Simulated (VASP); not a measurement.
# VNO in VASP: further runs

The runs below take VNO through single point, with PBE.

All numbers are computed with VASP 6.6.1; they aren't measurements. Logs are shortened: lines on timing, memory, paths and dates and some standing lists are left out, and cuts for length are marked.

### 1 The cell of the first run

The cell holds a sheet with vacuum, 3 atoms: a = 3.705 Å, b = 3.708 Å, c = 17.000 Å, α = 90.00°, β = 90.00°, γ = 90.09°.

### 2 Single point, PBE, collinear spin, ferromagnetic start

INCAR

```
SYSTEM = VNO
  ALGO = Normal
  DIPOL = 0.5 0.5 0.499
  EDIFF = 1E-7
  ENCUT = 520
  GGA = PE
  IDIPOL = 3
  ISIF = 2
  ISMEAR = 0
  ISPIN = 2
  LASPH = .TRUE.
  LCHARG = .FALSE.
  LDIPOL = .TRUE.
  LMAXMIX = 4
  LORBIT = 11
  LREAL = .FALSE.
  LWAVE = .FALSE.
  MAGMOM = 2 0 0
  NBANDS = 23
  NELM = 150
  PREC = Accurate
  SIGMA = 0.1
```

KPOINTS

```
k-points
0
G
  6 6 1
  0 0 0
```

POSCAR

```
VNO
1.0
    3.7052105100      0.0000000000      0.0000000000
   -0.0059090700      3.7080848500      0.0000000000
    0.0000000000      0.0000000000     17.0000000000
V N O
1 1 1
Direct
    0.1560204100      0.1645715600      0.4983545200
    0.1727613500      0.6655725800      0.5756225000
    0.6580144000      0.1731590100      0.4243775000
```

Potentials or basis: VASP PAW PBE potentials, release 64 (V_sv, N, O).

Launch:

```bash
> cat potpaw_PBE.64/V_sv/POTCAR potpaw_PBE.64/N/POTCAR potpaw_PBE.64/O/POTCAR > POTCAR
> mpirun -np 1 vasp_std > vasp.out
```

OUTCAR:

```text
SYSTEM = VNO
   EDIFF = 1E-7
   ENCUT = 520
   GGA = PE
   ISIF = 2
   ISMEAR = 0
   ISPIN = 2
   LASPH = .TRUE.
   LORBIT = 11
   LREAL = .FALSE.
   NELM = 150
   PREC = Accurate

 ion  position               nearest neighbor table
   1  0.156  0.165  0.498-   3 2.23   3 2.25   2 2.27   2 2.28
   2  0.173  0.666  0.576-   1 2.27   1 2.28
   3  0.658  0.173  0.424-   1 2.23   1 2.25

  LATTYP: Found a simple monoclinic cell.
 ALAT       =     3.7052105100
 B/A-ratio  =     4.5881333744
 C/A-ratio  =     1.0007770269
 COS(beta)  =    -0.0015935618

  Lattice vectors:

 A1 = (   3.7052105100,   0.0000000000,   0.0000000000)
 A2 = (   0.0000000000,   0.0000000000, -17.0000000000)
 A3 = (  -0.0059090700,   3.7080848500,   0.0000000000)

Analysis of symmetry for initial positions (statically):
=====================================================================
 Subroutine PRICEL returns:
 Original cell was already a primitive cell.

 Routine SETGRP: Setting up the symmetry group for a
 simple monoclinic supercell.

 Subroutine GETGRP returns: Found  1 space group operations
 (whereof  1 operations were pure point group operations)
 out of a pool of  4 trial point group operations.

The static configuration has the point symmetry C_1 .

Analysis of symmetry for dynamics (positions and initial velocities):
=====================================================================
 Subroutine PRICEL returns:
 Original cell was already a primitive cell.

 Routine SETGRP: Setting up the symmetry group for a
 simple monoclinic supercell.

 Subroutine GETGRP returns: Found  1 space group operations
 (whereof  1 operations were pure point group operations)
 out of a pool of  4 trial point group operations.

The dynamic configuration has the point symmetry C_1 .

Analysis of structural, dynamic, and magnetic symmetry:
=====================================================================
 Subroutine PRICEL returns:
 Original cell was already a primitive cell.

 Routine SETGRP: Setting up the symmetry group for a
 simple monoclinic supercell.

 Subroutine GETGRP returns: Found  1 space group operations
 (whereof  1 operations were pure point group operations)
 out of a pool of  4 trial point group operations.

The overall configuration has the point symmetry C_1 .

 Subroutine INISYM returns: Found  1 space group operations
 (whereof  1 operations are pure point group operations),
 and found     1 'primitive' translations

----------------------------------------------------------------------------------------

                                     Primitive cell

  volume of cell :     233.5670

  direct lattice vectors                    reciprocal lattice vectors
     3.705210510  0.000000000  0.000000000     0.269890198  0.000430087  0.000000000
    -0.005909070  3.708084850  0.000000000     0.000000000  0.269680992  0.000000000
     0.000000000  0.000000000 17.000000000     0.000000000  0.000000000  0.058823529

  length of vectors
     3.705210510  3.708089558 17.000000000     0.269890541  0.269680992  0.058823529

  position of ions in fractional coordinates (direct lattice)
     0.156020410  0.164571560  0.498354520
     0.172761350  0.665572580  0.575622500
     0.658014400  0.173159010  0.424377500

  ion indices of the primitive-cell ions
   primitive index   ion index
                 1           1
                 2           2
                 3           3

----------------------------------------------------------------------------------------

 KPOINTS: k-points

Automatic generation of k-mesh.
 Grid dimensions read from file:
 generate k-points for:    6    6    1

 Generating k-lattice:

  Cartesian coordinates                     Fractional coordinates (reciprocal lattice)
     0.044981700  0.000071681  0.000000000     0.166666667  0.000000000  0.000000000
     0.000000000  0.044946832  0.000000000     0.000000000  0.166666667  0.000000000
     0.000000000  0.000000000  0.058823529     0.000000000  0.000000000  1.000000000

  Length of vectors
     0.044981757  0.044946832  0.058823529

  Shift w.r.t. Gamma in fractional coordinates (k-lattice)
     0.000000000  0.000000000  0.000000000

 Subroutine IBZKPT returns following result:
 ===========================================

 Found     20 irreducible k-points:

 Following reciprocal coordinates:
            Coordinates               Weight
  0.000000  0.000000  0.000000      1.000000
  0.166667  0.000000  0.000000      2.000000
  0.333333  0.000000  0.000000      2.000000
  0.500000  0.000000  0.000000      1.000000
  0.000000  0.166667  0.000000      2.000000
  0.166667  0.166667  0.000000      2.000000
[... 12 lines left out ...]
  0.333333  0.500000  0.000000      2.000000
  0.500000  0.500000  0.000000      1.000000
   k-points           NKPTS =     20   k-points in BZ     NKDIM =     20   number of bands    NBANDS=     23
   number of dos      NEDOS =    301   number of ions     NIONS =      3
   total plane-waves  NPLWV =  98784
   dimension x,y,z NGX =    28 NGY =   28 NGZ =  126
   dimension x,y,z NGXF=    56 NGYF=   56 NGZF=  252
   ions per type =               1   1   1
   NGX,Y,Z   is equivalent  to a cutoff of  12.56, 12.55, 12.32 a.u.
   NGXF,Y,Z  is equivalent  to a cutoff of  25.13, 25.11, 24.64 a.u.
 SYSTEM =  VNO
   PREC   = accura    normal or accurate (medium, high low for compatibility)
   ISTART =      0    job   : 0-new  1-cont  2-samecut
   ICHARG =      2    charge: 1-file 2-atom 10-const
   ISPIN  =      2    spin polarized calculation?
   LNONCOLLINEAR =      F non collinear calculations
   LSORBIT =      F    spin-orbit coupling
   LASPH  =      T    aspherical Exc in radial PAW
   ENCUT  =  520.0 eV  38.22 Ry    6.18 a.u.   6.89  6.89 31.61*2*pi/ulx,y,z
   NELM   =    150;   NELMIN=  2; NELMDL= -5     # of ELM steps
   EDIFF  = 0.1E-06   stopping-criterion for ELM
   LREAL  =      F    real-space projection
   EDIFFG = 0.1E-05   stopping-criterion for IOM
   NSW    =      0    number of steps for IOM
   IBRION =     -1    ionic relax: 0-MD 1-quasi-New 2-CG
   NFREE  =      0    steps in history (QN), initial steepest desc. (CG)
   ISIF   =      2    stress and relaxation
   ISYM   =      2    0-nonsym 1-usesym 2-fastsym
   POTIM  = 0.5000    time-step for ionic-motion
   TEBEG  =    0.0;   TEEND  =   0.0 temperature during run
   PSTRESS=    0.0 pullay stress
   NELECT =      24.0000    total number of electrons
   NUPDOWN=      -1.0000    fix difference up-down
   EMIN   =  10.00;   EMAX   =-10.00  energy-range for DOS
   EFERMI =   0.00;   METHOD = LEGACY
   ISMEAR =     0;   SIGMA  =   0.10  broadening in eV -4-tet -1-fermi 0-gaus
   EFERMI_NEDOS =   21; number of points for ismear=-14 and -15
   IALGO  =     38    algorithm
   IMIX   =      4    mixing-type and parameters
     AMIX     =   0.40;   BMIX     =  1.00
     AMIX_MAG =   1.60;   BMIX_MAG =  1.00
  volume/ion in A,a.u.               =      77.86       525.40
  Fermi-wavevector in a.u.,A,eV,Ry     =   0.766787  1.449017  7.999713  0.587962
  Thomas-Fermi vector in A             =   1.867202
   LORBIT       =     11    0 simple, 1 ext, 2 COOP (PROOUT), +10 PAW based schemes
   GGA     = PE    functional components
   LHFCALC =     F    Hartree Fock is set to
   AEXX    =    0.0000 exact exchange contribution
   IVDW    =     0    specifies the selected vdW correction
   LEPSILON=     F    determine dielectric tensor
   LRPA    =     F    only Hartree local field effects (RPA)
 spin polarized calculation
 Gauss-broadening in eV      SIGMA  =   0.10
  energy-cutoff  :      520.00
  volume of cell :      233.57
 maximum number of plane-waves:      6312
   NGX = 13   NGY = 13   NGZ = 63

 dipolmoment           0.000000      0.000000      0.000718 electrons x Angstroem

 number of electron      24.0000001 magnetization      -0.0000221

 number of electron      24.0000001 magnetization       0.0000277

 dipolmoment           0.000000      0.000000     -0.002998 electrons x Angstroem

 Free energy of the ion-electron system (eV)
  ---------------------------------------------------
  ext. energy  EPLUGINS =         0.00000000
  ---------------------------------------------------
  free energy    TOTEN  =       -19.88339446 eV

  energy without entropy =      -19.87789861  energy(sigma->0) =      -19.88064653

 E-fermi :  -5.3464     XC(G=0):  -2.7335

 val. band max:       -5.5993493087   @ k =   0.0000   0.1667   0.0000
 cond. band min:      -5.3386065836   @ k =   0.0000   0.0000   0.0000
 fundamental gap:      0.2607427252
 Fermi energy:        -5.3463694550

 spin component 1

 k-point     1 :       0.0000    0.0000    0.0000
  band No.  band energies     occupation
      1     -70.7793      1.00000
      2     -44.6901      1.00000
      3     -44.5454      1.00000
      4     -44.3044      1.00000
      5     -21.6009      1.00000
      6     -17.1842      1.00000
[... 493 lines left out ...]
      6     -16.9189      1.00000
[... 15 lines left out ...]
     22       5.8371      0.00000
     23       6.3533      0.00000
 Fermi energy:        -5.3463694550

 spin component 2

 k-point     1 :       0.0000    0.0000    0.0000
  band No.  band energies     occupation
      1     -70.7792      1.00000
      2     -44.6901      1.00000
      3     -44.5453      1.00000
      4     -44.3043      1.00000
      5     -21.6009      1.00000
      6     -17.1841      1.00000
[... 509 lines left out ...]
     22       5.8376      0.00000
     23       6.3556      0.00000

------------------------ aborting loop because EDIFF is reached ----------------------------------------

 vacuum level on the upper side and lower side of the slab       (xc-potential included)        -0.020         0.018

  FORCE on cell =-STRESS in cart. coord.  units (eV):
  Direction    XX          YY          ZZ          XY          YZ          ZX
  --------------------------------------------------------------------------------------
  -------------------------------------------------------------------------------------
  Total      -12.4730452    -13.7206535    -11.8622466      0.0250715      0.2105084     -0.4293277
  in kB      -85.5601634    -94.1182637    -81.3703263      0.1719808      1.4440047     -2.9450183
  external PRESSURE =     -87.0162511 kB  Pullay stress =       0.0000000 kB

 VOLUME and BASIS-vectors are now :
 -----------------------------------------------------------------------------
  energy-cutoff  :      520.00
  volume of cell :      233.57
      direct lattice vectors                 reciprocal lattice vectors
     3.705210510  0.000000000  0.000000000     0.269890198  0.000430087  0.000000000
    -0.005909070  3.708084850  0.000000000     0.000000000  0.269680992  0.000000000
     0.000000000  0.000000000 17.000000000     0.000000000  0.000000000  0.058823529

 POSITION                                       TOTAL-FORCE (eV/Angst)
 -----------------------------------------------------------------------------------
      0.57712      0.61025      8.47203         0.177667      0.098326      0.328622
      0.63618      2.46800      9.78558        -0.253919      0.034042     -4.759949
      2.43706      0.64209      7.21442         0.076252     -0.132368      4.431326
 -----------------------------------------------------------------------------------
    total drift:                               -0.000184      0.000032     -0.000609

  FREE ENERGIE OF THE ION-ELECTRON SYSTEM (eV)
  ---------------------------------------------------
  free  energy   TOTEN  =       -19.8833944550 eV

  energy  without entropy=      -19.8778986107  energy(sigma->0) =      -19.88064653

 vacuum level on the upper side and lower side of the slab         1.864         1.904

 total charge

# of ion       s       p       d       tot
------------------------------------------
    1        2.186   6.069   2.685  10.940
    2        1.322   2.040   0.000   3.363
    3        1.585   3.173   0.000   4.758
--------------------------------------------------
tot          5.093  11.283   2.685  19.061

 magnetization (x)

# of ion       s       p       d       tot
------------------------------------------
    1        0.000  -0.000   0.000   0.000
    2        0.000   0.000   0.000   0.000
    3       -0.000  -0.000   0.000  -0.000
--------------------------------------------------
tot          0.000   0.000   0.000   0.000
```

Wall time 19 min (1 thread of AMD EPYC 7R13, shared host); peak memory 0.46 GiB.

What came out:

| Property | Result |
| --- | --- |
| Free energy | -19.8834 eV |
| Largest force | 4.767 eV/Å |
| Band gap on the k mesh | 0.08 eV (least direct gap 0.35 eV) |
| Net moment | 0.00 μB per cell |
| Valence electrons inside the program's atomic spheres | V 10.94; N 3.36; O 4.76 |

Forces on the atoms (eV/Å):
```
V    0.178  0.098  0.329
N   -0.254  0.034 -4.760
O    0.076 -0.132  4.431
```

Levels at points of the mesh, in eV from the valence-band top:
Spin up:
| k point | band 10 | band 11 | band 12 | band 13 | band 14 | band 15 |
| --- | --- | --- | --- | --- | --- | --- |
| (0.00, 0.00, 0.00) | -1.71 | -0.93 | 0.00 | 0.35 | 0.59 | 1.82 |
| (0.50, 0.00, 0.00) | -1.57 | -1.33 | -1.26 | 0.17 | 0.81 | 1.04 |
| (0.00, 0.50, 0.00) | -1.89 | -0.64 | -0.62 | 0.30 | 1.07 | 1.40 |
| (0.50, 0.50, 0.00) | -1.60 | -0.57 | -0.49 | 0.18 | 0.38 | 0.57 |
Spin down:
| k point | band 8 | band 9 | band 10 | band 11 | band 12 | band 13 | band 14 | band 15 | band 16 | band 17 |
| --- | --- | --- | --- | --- | --- | --- | --- | --- | --- | --- |
| (0.00, 0.00, 0.00) | -2.51 | -1.92 | -1.71 | -0.93 | 0.00 | 0.35 | 0.59 | 1.82 | 1.89 | 2.30 |
| (0.50, 0.00, 0.00) | -1.80 | -1.74 | -1.57 | -1.33 | -1.26 | 0.17 | 0.81 | 1.04 | 1.97 | 2.15 |
| (0.00, 0.50, 0.00) | -2.39 | -2.00 | -1.89 | -0.64 | -0.62 | 0.30 | 1.07 | 1.40 | 1.44 | 1.47 |
| (0.50, 0.50, 0.00) | -2.20 | -1.77 | -1.60 | -0.57 | -0.49 | 0.18 | 0.38 | 0.57 | 1.14 | 1.36 |

Caveat: the smearing spreads over this small gap; the moments typed at the start vanished in this run.

### 3 Single point, PBE, collinear spin, ferromagnetic start

This run uses another cell than the first one.

INCAR

```
SYSTEM = VNO
PREC = Accurate
ENCUT = 520
EDIFF = 1E-7
ISMEAR = 0
SIGMA = 0.1
LREAL = .False.
LASPH = .True.
NELM = 150
ALGO = Normal
ISIF = 2
LWAVE = .False.
LCHARG = .False.
ISPIN = 2
MAGMOM = 2 0 0
LORBIT = 11
LMAXMIX = 4
LDIPOL = .True.
IDIPOL = 3
DIPOL = 0.5 0.5 0.293
GGA = PE
NBANDS = 23
```

KPOINTS

```
regular mesh
0
Gamma
  6 6 1
  0 0 0
```

POSCAR

```
VNO
1.0
    3.1137970917      0.0025307348      0.0000000000
   -0.0024331858      2.9735423003      0.0000000000
    0.0000000000      0.0000000000     28.9423300000
V N O
1 1 1
Direct
    0.1622654946      0.1677677142      0.2928228465
    0.1622655319      0.6677663504      0.3256951921
    0.6622651335      0.1677690854      0.2615778914
```

Potentials or basis: VASP PAW PBE potentials, release 64 (V_sv, N, O).

Launch:

```bash
> cat potpaw_PBE.64/V_sv/POTCAR potpaw_PBE.64/N/POTCAR potpaw_PBE.64/O/POTCAR > POTCAR
> mpirun -np 1 vasp_std > vasp.out
```

Run time: 20 min. Hardware: 1 thread of AMD EPYC 7R13, shared host; peak memory 0.51 GiB.

Results (log left out):

| Item | Value |
| --- | --- |
| Free energy | -25.8927 eV |
| Largest force | 0.097 eV/Å |
| Band gap on the k mesh | 0.83 eV |
| Net moment | 0.00 μB per cell |
| Valence electrons inside the program's atomic spheres | V 11.96; N 3.69; O 5.02 |

Forces in eV/Å, atoms in the order of the input:
```
V    0.000  0.000  0.007
N    0.000  0.000  0.090
O    0.000  0.000 -0.097
```

Levels at points of the mesh, in eV from the valence-band top:
Spin up:
```csv
k point,band 10,band 11,band 12,band 13,band 14,band 15
"(0.00, 0.00, 0.00)",-3.48,-1.63,-0.13,1.21,2.78,4.83
"(0.50, 0.00, 0.00)",-3.02,-2.80,-2.12,1.07,2.51,3.00
"(0.00, 0.50, 0.00)",-2.70,-1.82,-0.25,1.28,2.65,3.82
"(0.50, 0.50, 0.00)",-2.38,-1.24,0.00,0.83,1.05,1.46
```
Spin down:
```
           k point  band 8  band 9  band 10  band 11  band 12  band 13  band 14  band 15  band 16  band 17
(0.00, 0.00, 0.00)   -4.65   -3.54    -3.48    -1.63    -0.13     1.21     2.78     4.83     5.25     5.59
(0.50, 0.00, 0.00)   -3.44   -3.21    -3.02    -2.80    -2.12     1.07     2.51     3.00     5.53     5.99
(0.00, 0.50, 0.00)   -4.34   -4.26    -2.70    -1.82    -0.25     1.28     2.65     3.82     4.16     4.37
(0.50, 0.50, 0.00)   -4.45   -2.61    -2.38    -1.24     0.00     0.83     1.05     1.46     3.42     3.89
```

Caveat: the moments typed at the start vanished in this run.

The gap in the log of VASP goes by the Fermi energy; the results here count the filled bands.